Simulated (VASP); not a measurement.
# B2P3 (P4/mbm) in VASP: further runs

B2P3 is run at these levels: PBE; tasks: single point.

All numbers are computed with VASP 6.6.1; they aren't measurements. Logs are shortened: lines on timing, memory, paths and dates and some standing lists are left out, and cuts for length are marked.

### Step 1. The cell of the first run

It takes space group P4/mbm (No. 127, tetragonal). Conventional cell: a = 6.490 Å, b = 6.490 Å, c = 3.126 Å, α = 90.00°, β = 90.00°, γ = 90.00°. B (site symmetry m2m) has 1 B at 1.68 Å and 2 P at 1.91 Å within 2.2 Å. Within 3.6 Å of P (site symmetry 4/m) lie 4 B at 2.72 Å and 10 P at 2.80 to 3.13 Å. Within 2.5 Å of P (site symmetry m2m) lie 2 B at 1.91 Å.

The cell was built from a structure type or drawn by symmetry, and may not be a known phase.

### Step 2. Single point, PBE

File INCAR:

```
ALGO = Normal
EDIFF = 1E-6
ENCUT = 500
GGA = PE
GGA_COMPAT = F
ISIF = 2
ISMEAR = 0
LASPH = T
LCHARG = F
LREAL = F
LWAVE = F
NBANDS = 32
NELM = 120
PREC = Accurate
SIGMA = 0.2
```

File KPOINTS:

```
k-points
0
Gamma
  3 3 5
```

File POSCAR:

```
B2P3
1.0
    6.4901767531      0.0000000000      0.0000000000
    0.0000000000      6.4901767531      0.0000000000
    0.0000000000      0.0000000000      3.1255372011
B P
4 6
Direct
    0.4086374703      0.9086374703      0.0000000000
    0.0913625297      0.4086374703      0.0000000000
    0.9086374703      0.5913625297      0.0000000000
    0.5913625297      0.0913625297      0.0000000000
    0.0000000000      0.0000000000      0.0000000000
    0.5000000000      0.5000000000      0.0000000000
    0.2893870568      0.7893870568      0.5000000000
    0.2106129432      0.2893870568      0.5000000000
    0.7893870568      0.7106129432      0.5000000000
    0.7106129432      0.2106129432      0.5000000000
```

Potentials or basis: VASP PAW PBE potentials, release 64 (B, P).

On the command line:

```console
cat potpaw_PBE.64/B/POTCAR potpaw_PBE.64/P/POTCAR > POTCAR
mpirun -np 1 vasp_std > vasp.out
```

OUTCAR:

```text
EDIFF = 1E-6
   ENCUT = 500
   GGA = PE
   ISIF = 2
   ISMEAR = 0
   LASPH = T
   LREAL = F
   NELM = 120
   PREC = Accurate

 ion  position               nearest neighbor table
   1  0.409  0.909  0.000-   4 1.68   7 1.91   7 1.91
   2  0.091  0.409  0.000-   3 1.68   8 1.91   8 1.91
   3  0.909  0.591  0.000-   2 1.68   9 1.91   9 1.91
   4  0.591  0.091  0.000-   1 1.68  10 1.91  10 1.91
   5  0.000  0.000  0.000-   7 2.80   8 2.80   9 2.80  10 2.80   7 2.80   8 2.80   9 2.80  10 2.80

   6  0.500  0.500  0.000-   7 2.80   8 2.80   9 2.80  10 2.80   7 2.80   8 2.80   9 2.80  10 2.80

   7  0.289  0.789  0.500-   1 1.91   1 1.91   6 2.80   5 2.80   5 2.80   6 2.80
   8  0.211  0.289  0.500-   2 1.91   2 1.91   6 2.80   5 2.80   5 2.80   6 2.80
   9  0.789  0.711  0.500-   3 1.91   3 1.91   6 2.80   5 2.80   5 2.80   6 2.80
  10  0.711  0.211  0.500-   4 1.91   4 1.91   6 2.80   5 2.80   5 2.80   6 2.80

  LATTYP: Found a simple tetragonal cell.
 ALAT       =     6.4901767531
 C/A-ratio  =     0.4815796734

  Lattice vectors:

 A1 = (   6.4901767531,   0.0000000000,   0.0000000000)
 A2 = (   0.0000000000,   6.4901767531,   0.0000000000)
 A3 = (   0.0000000000,   0.0000000000,   3.1255372011)

Analysis of symmetry for initial positions (statically):
=====================================================================
 Subroutine PRICEL returns:
 Original cell was already a primitive cell.

 Routine SETGRP: Setting up the symmetry group for a
 simple tetragonal supercell.

 Subroutine GETGRP returns: Found 16 space group operations
 (whereof  8 operations were pure point group operations)
 out of a pool of 16 trial point group operations.

The static configuration has the point symmetry C_4h.
 The point group associated with its full space group is D_4h.

Analysis of symmetry for dynamics (positions and initial velocities):
=====================================================================
 Subroutine PRICEL returns:
 Original cell was already a primitive cell.

 Routine SETGRP: Setting up the symmetry group for a
 simple tetragonal supercell.

 Subroutine GETGRP returns: Found 16 space group operations
 (whereof  8 operations were pure point group operations)
 out of a pool of 16 trial point group operations.

The dynamic configuration has the point symmetry C_4h.
 The point group associated with its full space group is D_4h.

 Subroutine INISYM returns: Found 16 space group operations
 (whereof  8 operations are pure point group operations),
 and found     1 'primitive' translations

----------------------------------------------------------------------------------------

                                     Primitive cell

  volume of cell :     131.6551

  direct lattice vectors                    reciprocal lattice vectors
     6.490176753  0.000000000  0.000000000     0.154079009  0.000000000  0.000000000
     0.000000000  6.490176753  0.000000000     0.000000000  0.154079009  0.000000000
     0.000000000  0.000000000  3.125537201     0.000000000  0.000000000  0.319945000

  length of vectors
     6.490176753  6.490176753  3.125537201     0.154079009  0.154079009  0.319945000

  position of ions in fractional coordinates (direct lattice)
     0.408637470  0.908637470  0.000000000
     0.091362530  0.408637470  0.000000000
     0.908637470  0.591362530  0.000000000
     0.591362530  0.091362530  0.000000000
     0.000000000  0.000000000  0.000000000
     0.500000000  0.500000000  0.000000000
     0.289387057  0.789387057  0.500000000
     0.210612943  0.289387057  0.500000000
     0.789387057  0.710612943  0.500000000
     0.710612943  0.210612943  0.500000000

  ion indices of the primitive-cell ions
   primitive index   ion index
                 1           1
                 2           2
                 3           3
                 4           4
                 5           5
                 6           6
                 7           7
                 8           8
                 9           9
                10          10

----------------------------------------------------------------------------------------

 KPOINTS: k-points

Automatic generation of k-mesh.
 Grid dimensions read from file:
 generate k-points for:    3    3    5

 Generating k-lattice:

  Cartesian coordinates                     Fractional coordinates (reciprocal lattice)
     0.051359670  0.000000000  0.000000000     0.333333333  0.000000000  0.000000000
     0.000000000  0.051359670  0.000000000     0.000000000  0.333333333  0.000000000
     0.000000000  0.000000000  0.063989000     0.000000000  0.000000000  0.200000000

  Length of vectors
     0.051359670  0.051359670  0.063989000

  Shift w.r.t. Gamma in fractional coordinates (k-lattice)
     0.000000000  0.000000000  0.000000000

 Subroutine IBZKPT returns following result:
 ===========================================

 Found      9 irreducible k-points:

 Following reciprocal coordinates:
            Coordinates               Weight
  0.000000  0.000000  0.000000      1.000000
  0.333333  0.000000  0.000000      4.000000
  0.333333  0.333333  0.000000      4.000000
  0.000000  0.000000  0.200000      2.000000
  0.333333  0.000000  0.200000      8.000000
  0.333333  0.333333  0.200000      8.000000
  0.000000  0.000000  0.400000      2.000000
  0.333333  0.000000  0.400000      8.000000
  0.333333  0.333333  0.400000      8.000000
   k-points           NKPTS =      9   k-points in BZ     NKDIM =      9   number of bands    NBANDS=     32
   number of dos      NEDOS =    301   number of ions     NIONS =     10
   total plane-waves  NPLWV =  55296
   dimension x,y,z NGX =    48 NGY =   48 NGZ =   24
   dimension x,y,z NGXF=    96 NGYF=   96 NGZF=   48
   ions per type =               4   6
   NGX,Y,Z   is equivalent  to a cutoff of  12.30, 12.30, 12.77 a.u.
   NGXF,Y,Z  is equivalent  to a cutoff of  24.59, 24.59, 25.53 a.u.
 SYSTEM =  unknown system
   PREC   = accura    normal or accurate (medium, high low for compatibility)
   ISTART =      0    job   : 0-new  1-cont  2-samecut
   ICHARG =      2    charge: 1-file 2-atom 10-const
   ISPIN  =      1    spin polarized calculation?
   LNONCOLLINEAR =      F non collinear calculations
   LSORBIT =      F    spin-orbit coupling
   LASPH  =      T    aspherical Exc in radial PAW
   ENCUT  =  500.0 eV  36.75 Ry    6.06 a.u.  11.83 11.83  5.70*2*pi/ulx,y,z
   NELM   =    120;   NELMIN=  2; NELMDL= -5     # of ELM steps
   EDIFF  = 0.1E-05   stopping-criterion for ELM
   LREAL  =      F    real-space projection
   EDIFFG = 0.1E-04   stopping-criterion for IOM
   NSW    =      0    number of steps for IOM
   IBRION =     -1    ionic relax: 0-MD 1-quasi-New 2-CG
   NFREE  =      0    steps in history (QN), initial steepest desc. (CG)
   ISIF   =      2    stress and relaxation
   ISYM   =      2    0-nonsym 1-usesym 2-fastsym
   POTIM  = 0.5000    time-step for ionic-motion
   TEBEG  =    0.0;   TEEND  =   0.0 temperature during run
   PSTRESS=    0.0 pullay stress
   NELECT =      42.0000    total number of electrons
   NUPDOWN=      -1.0000    fix difference up-down
   EMIN   =  10.00;   EMAX   =-10.00  energy-range for DOS
   EFERMI =   0.00;   METHOD = LEGACY
   ISMEAR =     0;   SIGMA  =   0.20  broadening in eV -4-tet -1-fermi 0-gaus
   EFERMI_NEDOS =   21; number of points for ismear=-14 and -15
   IALGO  =     38    algorithm
   IMIX   =      4    mixing-type and parameters
     AMIX     =   0.40;   BMIX     =  1.00
     AMIX_MAG =   1.60;   BMIX_MAG =  1.00
  volume/ion in A,a.u.               =      13.17        88.85
  Fermi-wavevector in a.u.,A,eV,Ry     =   1.118610  2.113866 17.024811  1.251288
  Thomas-Fermi vector in A             =   2.255242
   LORBIT       =      0    0 simple, 1 ext, 2 COOP (PROOUT), +10 PAW based schemes
   GGA     = PE    functional components
   LHFCALC =     F    Hartree Fock is set to
   AEXX    =    0.0000 exact exchange contribution
   IVDW    =     0    specifies the selected vdW correction
   LEPSILON=     F    determine dielectric tensor
   LRPA    =     F    only Hartree local field effects (RPA)
 non-spin polarized calculation
 Gauss-broadening in eV      SIGMA  =   0.20
  energy-cutoff  :      500.00
  volume of cell :      131.66
 maximum number of plane-waves:      3355
 NGX is ok and might be reduce to    48
   NGX = 23   NGY = 23   NGZ = 11

 number of electron      42.0000000 magnetization

 Free energy of the ion-electron system (eV)
  ---------------------------------------------------
  ext. energy  EPLUGINS =         0.00000000
  ---------------------------------------------------
  free energy    TOTEN  =       -52.81291209 eV

  energy without entropy =      -52.72792808  energy(sigma->0) =      -52.77042009

 E-fermi :   6.8246     XC(G=0): -10.8835

 val. band max:        6.7222143693   @ k =   0.3333   0.0000   0.0000
 cond. band min:       6.8284606608   @ k =   0.3333   0.3333   0.2000
 fundamental gap:      0.1062462914
 Fermi energy:         6.8246286814

 k-point     1 :       0.0000    0.0000    0.0000
  band No.  band energies     occupation
      1      -7.9577      2.00000
      2      -5.5940      2.00000
      3      -5.5940      2.00000
      4      -5.0346      2.00000
      5      -4.9678      2.00000
      6      -1.9352      2.00000
[... 24 lines left out ...]
     31      11.6164      0.00000
     32      11.6722      0.00000

 k-point     2 :       0.3333    0.0000    0.0000
  band No.  band energies     occupation
      1      -7.6390      2.00000
      2      -6.7189      2.00000
      3      -5.4218      2.00000
      4      -5.1174      2.00000
      5      -3.8736      2.00000
      6      -2.8011      2.00000
[... 24 lines left out ...]
     31      11.5097      0.00000
     32      12.0876      0.00000

 k-point     3 :       0.3333    0.3333    0.0000
  band No.  band energies     occupation
      1      -7.3362      2.00000
      2      -6.6359      2.00000
      3      -6.1615      2.00000
      4      -5.6002      2.00000
      5      -2.9614      2.00000
      6      -2.4435      2.00000
[... 24 lines left out ...]
     31      12.1095      0.00000
     32      12.3127      0.00000

 k-point     4 :       0.0000    0.0000    0.2000
  band No.  band energies     occupation
      1      -7.4143      2.00000
      2      -5.0705      2.00000
      3      -5.0705      2.00000
      4      -4.5440      2.00000
      5      -4.4667      2.00000
      6      -1.6701      2.00000
[... 24 lines left out ...]
     31      12.7073      0.00000
     32      13.2786      0.00000

 k-point     5 :       0.3333    0.0000    0.2000
  band No.  band energies     occupation
      1      -7.0978      2.00000
      2      -6.1853      2.00000
      3      -4.9040      2.00000
      4      -4.6160      2.00000
      5      -3.4062      2.00000
      6      -2.4032      2.00000
[... 24 lines left out ...]
     31      12.9486      0.00000
     32      13.0987      0.00000

 k-point     6 :       0.3333    0.3333    0.2000
  band No.  band energies     occupation
      1      -6.7967      2.00000
      2      -6.0976      2.00000
      3      -5.6446      2.00000
      4      -5.0867      2.00000
      5      -2.5451      2.00000
      6      -2.0743      2.00000
[... 24 lines left out ...]
     31      12.6797      0.00000
     32      12.8218      0.00000

 k-point     7 :       0.0000    0.0000    0.4000
  band No.  band energies     occupation
      1      -5.8105      2.00000
      2      -3.5989      2.00000
      3      -3.5989      2.00000
      4      -3.2789      2.00000
      5      -3.1970      2.00000
      6      -3.1581      2.00000
[... 24 lines left out ...]
     31      12.0974      0.00000
     32      12.7176      0.00000

 k-point     8 :       0.3333    0.0000    0.4000
  band No.  band energies     occupation
      1      -5.5049      2.00000
      2      -4.6347      2.00000
      3      -3.4613      2.00000
      4      -3.2287      2.00000
      5      -3.0388      2.00000
      6      -2.6716      2.00000
[... 24 lines left out ...]
     31      12.0270      0.00000
     32      12.6130      0.00000

 k-point     9 :       0.3333    0.3333    0.4000
  band No.  band energies     occupation
      1      -5.2140      2.00000
      2      -4.5327      2.00000
      3      -4.1717      2.00000
      4      -3.6645      2.00000
      5      -2.7048      2.00000
      6      -2.4097      2.00000
[... 24 lines left out ...]
     31      12.5258      0.00000
     32      12.8528      0.00000

------------------------ aborting loop because EDIFF is reached ----------------------------------------

  FORCE on cell =-STRESS in cart. coord.  units (eV):
  Direction    XX          YY          ZZ          XY          YZ          ZX
  --------------------------------------------------------------------------------------
  -------------------------------------------------------------------------------------
  Total       -0.4399997     -0.4399997      0.3416609      0.0000000      0.0000000     -0.0000000
  in kB       -5.3545778     -5.3545778      4.1578435      0.0000000      0.0000000     -0.0000000
  external PRESSURE =      -2.1837707 kB  Pullay stress =       0.0000000 kB

 VOLUME and BASIS-vectors are now :
 -----------------------------------------------------------------------------
  energy-cutoff  :      500.00
  volume of cell :      131.66
      direct lattice vectors                 reciprocal lattice vectors
     6.490176753  0.000000000  0.000000000     0.154079009  0.000000000  0.000000000
     0.000000000  6.490176753  0.000000000     0.000000000  0.154079009  0.000000000
     0.000000000  0.000000000  3.125537201     0.000000000  0.000000000  0.319945000

 POSITION                                       TOTAL-FORCE (eV/Angst)
 -----------------------------------------------------------------------------------
      2.65213      5.89722      0.00000        -0.016054     -0.016054      0.000000
      0.59296      2.65213      0.00000         0.016054     -0.016054      0.000000
      5.89722      3.83805      0.00000        -0.016054      0.016054     -0.000000
      3.83805      0.59296      0.00000         0.016054      0.016054      0.000000
      0.00000      0.00000      0.00000         0.000000     -0.000000      0.000000
      3.24509      3.24509      0.00000         0.000000     -0.000000      0.000000
      1.87817      5.12326      1.56277         0.026023      0.026023      0.000000
      1.36692      1.87817      1.56277        -0.026023      0.026023      0.000000
      5.12326      4.61200      1.56277         0.026023     -0.026023     -0.000000
      4.61200      1.36692      1.56277        -0.026023     -0.026023     -0.000000
 -----------------------------------------------------------------------------------
    total drift:                                0.000000      0.000000      0.000000

  FREE ENERGIE OF THE ION-ELECTRON SYSTEM (eV)
  ---------------------------------------------------
  free  energy   TOTEN  =       -52.8129120885 eV

  energy  without entropy=      -52.7279280840  energy(sigma->0) =      -52.77042009
```

Wall time 46 s (1 thread of Intel Xeon 8259CL, shared host); peak memory 0.23 GiB.

What came out:

```yaml
Free_energy: -52.8129 eV
Pressure: -0.2 GPa
Largest_force: 0.037 eV/Å
Band_gap_on_the_k_mesh: zero (bands 21 and 22 overlap by 1.98 eV)
```

Forces on the atoms (eV/Å):
```
B   -0.016 -0.016  0.000
B    0.016 -0.016  0.000
B   -0.016  0.016  0.000
B    0.016  0.016  0.000
P    0.000  0.000  0.000
P    0.000  0.000  0.000
P    0.026  0.026  0.000
P   -0.026  0.026  0.000
P    0.026 -0.026  0.000
P   -0.026 -0.026  0.000
```

Stress tensor (GPa, compression positive):
```
-0.54  0.00  0.00
 0.00 -0.54  0.00
 0.00  0.00  0.42
```

Levels at points of the mesh, in eV from the Fermi level:
```
           k point  band 17  band 18  band 19  band 20  band 21  band 22  band 23  band 24  band 25  band 26
(0.00, 0.00, 0.00)    -1.13    -0.19     0.01     0.15     0.60     0.60     1.20     2.12     2.12     2.22
```

Caveat: the k points lie up to 0.40 Å⁻¹ apart, too coarse for converged energies and pressures of a metal.

### Step 3. Single point, PBE

This run uses another cell than the first one, of 13.69 Å³/atom.

File INCAR:

```
SYSTEM = B2P3
ALGO     = Normal         ! electronic algorithm
EDIFF    = 1E-6           ! SCF threshold, eV
ENCUT    = 500            ! plane-wave cutoff, eV
GGA      = PE             ! functional
GGA_COMPAT= .FALSE.      
ISIF     = 2              ! what is computed and relaxed
ISMEAR   = 0              ! smearing method
LASPH    = .TRUE.         ! aspherical terms in the spheres
LCHARG   = .TRUE.         ! write CHGCAR
LELF     = .TRUE.         ! ELF
LREAL    = .FALSE.        ! projectors in reciprocal space
LVHAR    = .TRUE.       
LWAVE    = .FALSE.        ! write WAVECAR
NBANDS   = 32             ! bands
NELM     = 120            ! most SCF steps
PREC     = Accurate       ! precision mode
SIGMA    = 0.2            ! smearing width, eV
```

File KPOINTS:

```
k-points
0
G
  3 3 4
  0 0 0
```

File POSCAR:

```
B2P3
1.0
    6.5828572759      0.0000000000      0.0000000000
    0.0000000000      6.5828572759      0.0000000000
    0.0000000000      0.0000000000      3.1597483873
B P
4 6
Direct
    0.7747067738      0.2747067738      0.0000000000
    0.7252932262      0.7747067738      0.0000000000
    0.2252932262      0.7252932262      0.0000000000
    0.2747067738      0.2252932262      0.0000000000
    0.8771259364      0.3771259364      0.5000000000
    0.6228740636      0.8771259364      0.5000000000
    0.1228740636      0.6228740636      0.5000000000
    0.3771259364      0.1228740636      0.5000000000
    0.5000000000      0.5000000000      0.5000000000
    0.0000000000      0.0000000000      0.5000000000
```

Potentials or basis: VASP PAW PBE potentials, release 64 (B, P).

On the command line:

```console
cat potpaw_PBE.64/B/POTCAR potpaw_PBE.64/P/POTCAR > POTCAR
mpirun -np 1 vasp_std > vasp.out
```

Run time: 49 s. Hardware: 1 thread of Intel Xeon 8259CL, shared host; peak memory 0.23 GiB.

The run converged. Its results:

| Item | Value |
| --- | --- |
| Free energy | -49.1768 eV |
| Pressure | -0.6 GPa |
| Largest force | 0.071 eV/Å |
| Band gap on the k mesh | zero (bands 21 and 22 overlap by 1.16 eV) |

Forces on the atoms (eV/Å):
```
B    0.026  0.026  0.000
B   -0.026  0.026  0.000
B   -0.026 -0.026  0.000
B    0.026 -0.026  0.000
P   -0.050 -0.050  0.000
P    0.050 -0.050  0.000
P    0.050  0.050  0.000
P   -0.050  0.050  0.000
P    0.000  0.000  0.000
P    0.000  0.000  0.000
```

Stress tensor (GPa, compression positive):
```
-0.82  0.00  0.00
 0.00 -0.82  0.00
 0.00  0.00 -0.08
```

Levels at points of the mesh, in eV from the Fermi level:
| k point | band 16 | band 17 | band 18 | band 19 | band 20 | band 21 | band 22 | band 23 | band 24 | band 25 |
| --- | --- | --- | --- | --- | --- | --- | --- | --- | --- | --- |
| (0.00, 0.00, 0.00) | -2.48 | -2.48 | -0.53 | -0.06 | 0.10 | 0.10 | 0.71 | 1.16 | 1.54 | 1.54 |
| (0.00, 0.00, 0.50) | -3.18 | -2.69 | -2.22 | -2.22 | -0.53 | 0.07 | 0.07 | 1.07 | 1.07 | 1.51 |

Caveat: the k points lie up to 0.50 Å⁻¹ apart, too coarse for converged energies and pressures of a metal.
